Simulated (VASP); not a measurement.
# BaTiO3 in VASP: further runs

The runs below take BaTiO3 through single point, with PBE.

All numbers are computed with VASP 6.6.1; they aren't measurements. Logs are shortened: lines on timing, memory, paths and dates and some standing lists are left out, and cuts for length are marked.

## Step 1: The cell of the first run

The typed cell holds 5 atoms: a = 3.890 Å, b = 3.890 Å, c = 3.890 Å, α = 90.00°, β = 90.00°, γ = 90.00°.

## Step 2: Single point, PBE (11.77 Å³/atom)

INCAR

```
  ALGO = Normal
  EDIFF = 1E-6
  ENCUT = 1340
  GGA = PE
  GGA_COMPAT = F
  ISIF = 2
  ISMEAR = 0
  LASPH = T
  LCHARG = F
  LREAL = F
  LWAVE = F
  NBANDS = 28
  NELM = 120
  PREC = Accurate
  SIGMA = 0.02
```

KPOINTS

```
k-points
0
Gamma
  6 6 6
```

POSCAR

```
BaTiO3
1.0
    2.7507988859      1.5881744773      2.2460312906
   -2.7507988859      1.5881744773      2.2460312906
    0.0000000000     -3.1763489545      2.2460312906
Ba Ti O
1 1 3
Direct
   -0.0042411831     -0.0042411831     -0.0042411831
    0.4958080117      0.4958080117      0.4958080117
    0.4957169410      0.4957169410      0.9956993396
    0.4957169410      0.9956993396      0.4957169410
    0.9956993396      0.4957169410      0.4957169410
```

Potentials or basis: VASP PAW PBE potentials, release 64 (Ba_sv, Ti_sv, O_h).

Launch:

```sh
cat potpaw_PBE.64/Ba_sv/POTCAR potpaw_PBE.64/Ti_sv/POTCAR potpaw_PBE.64/O_h/POTCAR > POTCAR
mpirun -np 1 vasp_std > vasp.out
```

OUTCAR:

```text
EDIFF = 1E-6
   ENCUT = 1340
   GGA = PE
   ISIF = 2
   ISMEAR = 0
   LASPH = T
   LREAL = F
   NELM = 120
   PREC = Accurate

 ion  position               nearest neighbor table
   1  0.996  0.996  0.996-   4 2.75   5 2.75   3 2.75   3 2.75   3 2.75   4 2.75   5 2.75   5 2.75
                             4 2.75   5 2.75   4 2.75   3 2.75   2 3.37   2 3.37   2 3.37   2 3.37
   2  0.496  0.496  0.496-   3 1.94   4 1.94   5 1.94   3 1.95   4 1.95   5 1.95   1 3.37   1 3.37
                             1 3.37   1 3.37   1 3.37   1 3.37   1 3.37   1 3.37
   3  0.496  0.496  0.996-   2 1.94   2 1.95   1 2.75   1 2.75   1 2.75   1 2.75
   4  0.496  0.996  0.496-   2 1.94   2 1.95   1 2.75   1 2.75   1 2.75   1 2.75
   5  0.996  0.496  0.496-   2 1.94   2 1.95   1 2.75   1 2.75   1 2.75   1 2.75

  LATTYP: Found a simple cubic cell.
 ALAT       =     3.8902248315

  Lattice vectors:

 A1 = (   2.7507988859,   1.5881744773,   2.2460312906)
 A2 = (  -2.7507988859,   1.5881744773,   2.2460312906)
 A3 = (   0.0000000000,  -3.1763489545,   2.2460312906)

Analysis of symmetry for initial positions (statically):
=====================================================================
 Subroutine PRICEL returns:
 Original cell was already a primitive cell.

 Routine SETGRP: Setting up the symmetry group for a
 simple cubic supercell.

 Subroutine GETGRP returns: Found  6 space group operations
 (whereof  6 operations were pure point group operations)
 out of a pool of 48 trial point group operations.

The static configuration has the point symmetry C_3v.

Analysis of symmetry for dynamics (positions and initial velocities):
=====================================================================
 Subroutine PRICEL returns:
 Original cell was already a primitive cell.

 Routine SETGRP: Setting up the symmetry group for a
 simple cubic supercell.

 Subroutine GETGRP returns: Found  6 space group operations
 (whereof  6 operations were pure point group operations)
 out of a pool of 48 trial point group operations.

The dynamic configuration has the point symmetry C_3v.

 Subroutine INISYM returns: Found  6 space group operations
 (whereof  6 operations are pure point group operations),
 and found     1 'primitive' translations

----------------------------------------------------------------------------------------

                                     Primitive cell

  volume of cell :      58.8741

  direct lattice vectors                    reciprocal lattice vectors
     2.750798886  1.588174477  2.246031291     0.181765378  0.104942290  0.148409924
    -2.750798886  1.588174477  2.246031291    -0.181765378  0.104942290  0.148409924
     0.000000000 -3.176348954  2.246031291     0.000000000 -0.209884580  0.148409924

  length of vectors
     3.890224831  3.890224831  3.890224831     0.257054552  0.257054552  0.257054552

  position of ions in fractional coordinates (direct lattice)
     0.995758817  0.995758817  0.995758817
     0.495808012  0.495808012  0.495808012
     0.495716941  0.495716941  0.995699340
     0.495716941  0.995699340  0.495716941
     0.995699340  0.495716941  0.495716941

  ion indices of the primitive-cell ions
   primitive index   ion index
                 1           1
                 2           2
                 3           3
                 4           4
                 5           5

----------------------------------------------------------------------------------------

 KPOINTS: k-points

Automatic generation of k-mesh.
 Grid dimensions read from file:
 generate k-points for:    6    6    6

 Generating k-lattice:

  Cartesian coordinates                     Fractional coordinates (reciprocal lattice)
     0.030294230  0.017490382  0.024734987     0.166666667 -0.000000000  0.000000000
    -0.030294230  0.017490382  0.024734987    -0.000000000  0.166666667  0.000000000
     0.000000000 -0.034980763  0.024734987     0.000000000  0.000000000  0.166666667

  Length of vectors
     0.042842425  0.042842425  0.042842425

  Shift w.r.t. Gamma in fractional coordinates (k-lattice)
     0.000000000  0.000000000  0.000000000

 Subroutine IBZKPT returns following result:
 ===========================================

 Found     32 irreducible k-points:

 Following reciprocal coordinates:
            Coordinates               Weight
  0.000000  0.000000  0.000000      1.000000
  0.166667  0.000000  0.000000      6.000000
  0.333333  0.000000 -0.000000      6.000000
  0.500000 -0.000000  0.000000      3.000000
  0.166667  0.166667  0.000000      6.000000
 -0.166667  0.166667  0.000000      6.000000
[... 16 lines left out ...]
 -0.166667  0.333333  0.333333      6.000000
  0.500000  0.333333  0.166667     12.000000
 [... further k-points ...]
   k-points           NKPTS =     32   k-points in BZ     NKDIM =     32   number of bands    NBANDS=     28
   number of dos      NEDOS =    301   number of ions     NIONS =      5
   total plane-waves  NPLWV = 110592
   dimension x,y,z NGX =    48 NGY =   48 NGZ =   48
   dimension x,y,z NGXF=    96 NGYF=   96 NGZF=   96
   ions per type =               1   1   3
   NGX,Y,Z   is equivalent  to a cutoff of  20.51, 20.51, 20.51 a.u.
   NGXF,Y,Z  is equivalent  to a cutoff of  41.02, 41.02, 41.02 a.u.
 SYSTEM =  unknown system
   PREC   = accura    normal or accurate (medium, high low for compatibility)
   ISTART =      0    job   : 0-new  1-cont  2-samecut
   ICHARG =      2    charge: 1-file 2-atom 10-const
   ISPIN  =      1    spin polarized calculation?
   LNONCOLLINEAR =      F non collinear calculations
   LSORBIT =      F    spin-orbit coupling
   LASPH  =      T    aspherical Exc in radial PAW
   ENCUT  = 1340.0 eV  98.49 Ry    9.92 a.u.  11.61 11.61 11.61*2*pi/ulx,y,z
   NELM   =    120;   NELMIN=  2; NELMDL= -5     # of ELM steps
   EDIFF  = 0.1E-05   stopping-criterion for ELM
   LREAL  =      F    real-space projection
   EDIFFG = 0.1E-04   stopping-criterion for IOM
   NSW    =      0    number of steps for IOM
   IBRION =     -1    ionic relax: 0-MD 1-quasi-New 2-CG
   NFREE  =      0    steps in history (QN), initial steepest desc. (CG)
   ISIF   =      2    stress and relaxation
   ISYM   =      2    0-nonsym 1-usesym 2-fastsym
   POTIM  = 0.5000    time-step for ionic-motion
   TEBEG  =    0.0;   TEEND  =   0.0 temperature during run
   PSTRESS=    0.0 pullay stress
   NELECT =      40.0000    total number of electrons
   NUPDOWN=      -1.0000    fix difference up-down
   EMIN   =  10.00;   EMAX   =-10.00  energy-range for DOS
   EFERMI =   0.00;   METHOD = LEGACY
   ISMEAR =     0;   SIGMA  =   0.02  broadening in eV -4-tet -1-fermi 0-gaus
   EFERMI_NEDOS =   21; number of points for ismear=-14 and -15
   IALGO  =     38    algorithm
   IMIX   =      4    mixing-type and parameters
     AMIX     =   0.40;   BMIX     =  1.00
     AMIX_MAG =   1.60;   BMIX_MAG =  1.00
  volume/ion in A,a.u.               =      11.77        79.46
  Fermi-wavevector in a.u.,A,eV,Ry     =   1.439197  2.719687 28.181569  2.071287
  Thomas-Fermi vector in A             =   2.558079
   LORBIT       =      0    0 simple, 1 ext, 2 COOP (PROOUT), +10 PAW based schemes
   GGA     = PE    functional components
   LHFCALC =     F    Hartree Fock is set to
   AEXX    =    0.0000 exact exchange contribution
   IVDW    =     0    specifies the selected vdW correction
   LEPSILON=     F    determine dielectric tensor
   LRPA    =     F    only Hartree local field effects (RPA)
 non-spin polarized calculation
 Gauss-broadening in eV      SIGMA  =   0.02
  energy-cutoff  :     1340.00
  volume of cell :       58.87
 maximum number of plane-waves:      6704
 NGX is ok and might be reduce to    48

 number of electron      39.9999999 magnetization

 Free energy of the ion-electron system (eV)
  ---------------------------------------------------
  ext. energy  EPLUGINS =         0.00000000
  ---------------------------------------------------
  free energy    TOTEN  =       -39.58366082 eV

  energy without entropy =      -39.58366082  energy(sigma->0) =      -39.58366082

 E-fermi :   5.1445     XC(G=0): -11.7204

 val. band max:        4.9065737342   @ k =   0.5000   0.5000   0.5000
 cond. band min:       6.8216539672   @ k =   0.0000   0.0000   0.0000
 fundamental gap:      1.9150802330
 Fermi energy:         5.1445375252

 k-point     1 :       0.0000    0.0000    0.0000
  band No.  band energies     occupation
      1     -51.3601      2.00000
      2     -27.6237      2.00000
      3     -27.6237      2.00000
      4     -27.6237      2.00000
      5     -19.7351      2.00000
      6     -12.1604      2.00000
[... 20 lines left out ...]
     27      10.0663      0.00000
     28      13.2950      0.00000

 k-point     2 :       0.1667    0.0000    0.0000
  band No.  band energies     occupation
      1     -51.3597      2.00000
      2     -27.6440      2.00000
      3     -27.6229      2.00000
      4     -27.6229      2.00000
      5     -19.6887      2.00000
      6     -12.2185      2.00000
[... 20 lines left out ...]
     27      10.6719      0.00000
     28      13.9659      0.00000

 k-point     3 :       0.3333    0.0000   -0.0000
  band No.  band energies     occupation
      1     -51.3589      2.00000
      2     -27.6843      2.00000
      3     -27.6212      2.00000
      4     -27.6212      2.00000
      5     -19.5931      2.00000
      6     -12.4469      2.00000
[... 20 lines left out ...]
     27      12.0844      0.00000
     28      13.5832      0.00000

 k-point     4 :       0.5000   -0.0000    0.0000
  band No.  band energies     occupation
      1     -51.3585      2.00000
      2     -27.7042      2.00000
      3     -27.6204      2.00000
      4     -27.6204      2.00000
      5     -19.5436      2.00000
      6     -12.5803      2.00000
[... 578 lines left out ...]
     27      13.7100      0.00000
     28      13.8030      0.00000

 k-point    23 :      -0.1667    0.3333    0.3333
  band No.  band energies     occupation
      1     -51.3573      2.00000
      2     -27.6797      2.00000
      3     -27.6786      2.00000
      4     -27.6384      2.00000
      5     -19.4675      2.00000
      6     -11.9850      2.00000
[... 20 lines left out ...]
     27      13.7100      0.00000
     28      13.8029      0.00000

 k-point    24 :       0.5000    0.3333    0.1667
  band No.  band energies     occupation
      1     -51.3569      2.00000
      2     -27.6985      2.00000
      3     -27.6779      2.00000
      4     -27.6375      2.00000
      5     -19.4355      2.00000
      6     -11.9274      2.00000
[... 20 lines left out ...]
     27      13.5553      0.00000
     28      14.0647      0.00000

 [... further k-points ...]
[... 5 lines left out ...]
  --------------------------------------------------------------------------------------
  -------------------------------------------------------------------------------------
  Total        8.1325255      8.1325255      8.1320359      0.0000000      0.0000000     -0.0000000
  in kB      221.3155418    221.3155418    221.3022161      0.0000000      0.0000000     -0.0000000
  external PRESSURE =     221.3110999 kB  Pullay stress =       0.0000000 kB

 VOLUME and BASIS-vectors are now :
 -----------------------------------------------------------------------------
  energy-cutoff  :     1340.00
  volume of cell :       58.87
      direct lattice vectors                 reciprocal lattice vectors
     2.750798886  1.588174477  2.246031291     0.181765378  0.104942290  0.148409924
    -2.750798886  1.588174477  2.246031291    -0.181765378  0.104942290  0.148409924
     0.000000000 -3.176348954  2.246031291     0.000000000 -0.209884580  0.148409924

 POSITION                                       TOTAL-FORCE (eV/Angst)
 -----------------------------------------------------------------------------------
      0.00000      0.00000      6.70952         0.000000     -0.000000     -0.000349
      0.00000      0.00000      3.34080         0.000000     -0.000000     -0.000773
      0.00000     -1.58812      4.46316         0.000000     -0.000711      0.000374
     -1.37535      0.79406      4.46316        -0.000616      0.000355      0.000374
      1.37535      0.79406      4.46316         0.000616      0.000355      0.000374
 -----------------------------------------------------------------------------------
    total drift:                                0.000000     -0.000000      0.000740

  FREE ENERGIE OF THE ION-ELECTRON SYSTEM (eV)
  ---------------------------------------------------
  free  energy   TOTEN  =       -39.5836608152 eV

  energy  without entropy=      -39.5836608152  energy(sigma->0) =      -39.58366082
```

Run time: 3.1 min. Hardware: 1 thread of Intel Xeon Platinum 8259CL at 2.50GHz (Skylake/Cascade Lake), shared host; peak memory 0.47 GiB.

Results:

| Quantity | Value |
| --- | --- |
| Free energy | -39.5837 eV |
| Pressure | 22.1 GPa |
| Band gap on the k mesh | 1.92 eV (least direct gap 1.97 eV) |

Caveat: the cell stands under pressure; spin-orbit coupling is left out, which moves the levels of the heavy elements. A k mesh can miss the band edges.

## Step 3: Single point, PBE (12.18 Å³/atom)

This run uses another cell than the first one, of 12.18 Å³/atom.

INCAR

```
PREC     = Accurate       # precision mode
ENCUT    = 1340           # plane-wave cutoff, eV
EDIFF    = 1E-6           # SCF threshold, eV
ISMEAR   = 0              # smearing method
SIGMA    = 0.02           # smearing width, eV
LREAL    = F              # projectors in reciprocal space
LASPH    = T              # aspherical terms in the spheres
NELM     = 120            # most SCF steps
ALGO     = Normal         # electronic algorithm
ISIF     = 2              # what is computed and relaxed
LWAVE    = F              # write WAVECAR
LCHARG   = F              # write CHGCAR
GGA      = PE             # functional
NBANDS   = 28             # bands
GGA_COMPAT= F
```

KPOINTS

```
Automatic mesh
0
Gamma
  6 6 6
```

POSCAR

```
BaTiO3
1.0
    2.7810663436      1.6056494022      2.2723200656
   -2.7810663436      1.6056494022      2.2723200656
    0.0000000000     -3.2112988043      2.2723200656
Ba Ti O
1 1 3
Direct
   -0.0017359949     -0.0017359949     -0.0017359949
    0.5041849677      0.5041849677      0.5041849677
    0.4926864918      0.4926864918      0.9908780937
    0.4926864918      0.9908780937      0.4926864918
    0.9908780937      0.4926864918      0.4926864918
```

Potentials or basis: VASP PAW PBE potentials, release 64 (Ba_sv, Ti_sv, O_h).

Launch:

```sh
cat potpaw_PBE.64/Ba_sv/POTCAR potpaw_PBE.64/Ti_sv/POTCAR potpaw_PBE.64/O_h/POTCAR > POTCAR
mpirun -np 1 vasp_std > vasp.out
```

It took 1.9 min on 1 thread of Intel Xeon 6975P-C (Granite Rapids), shared host; peak memory 0.48 GiB.

The run converged. Its results:

```yaml
Free_energy: -39.8137 eV
Pressure: 14.6 GPa
Largest_force: 0.022 eV/Å
Band_gap_on_the_k_mesh: 1.99 eV (least direct gap 2.13 eV)
```

Forces on the atoms (eV/Å):
```
Ba   0.000  0.000 -0.022
Ti   0.000  0.000 -0.008
O    0.000 -0.001  0.010
O   -0.001  0.001  0.010
O    0.001  0.001  0.010
```

Levels at points of the mesh, in eV from the valence-band top:
| k point | band 18 | band 19 | band 20 | band 21 | band 22 | band 23 |
| --- | --- | --- | --- | --- | --- | --- |
| (0.00, 0.00, 0.00) | -0.19 | -0.15 | -0.15 | 1.99 | 1.99 | 2.03 |
| (0.50, 0.00, 0.00) | -1.82 | -0.76 | -0.73 | 2.17 | 3.81 | 3.83 |
| (0.50, 0.50, 0.00) | -0.84 | -0.83 | -0.10 | 3.83 | 3.84 | 4.25 |
| (0.50, 0.50, 0.50) | 0.00 | 0.00 | 0.00 | 4.52 | 4.55 | 4.55 |

Caveat: the cell stands under pressure; spin-orbit coupling is left out, which moves the levels of the heavy elements.
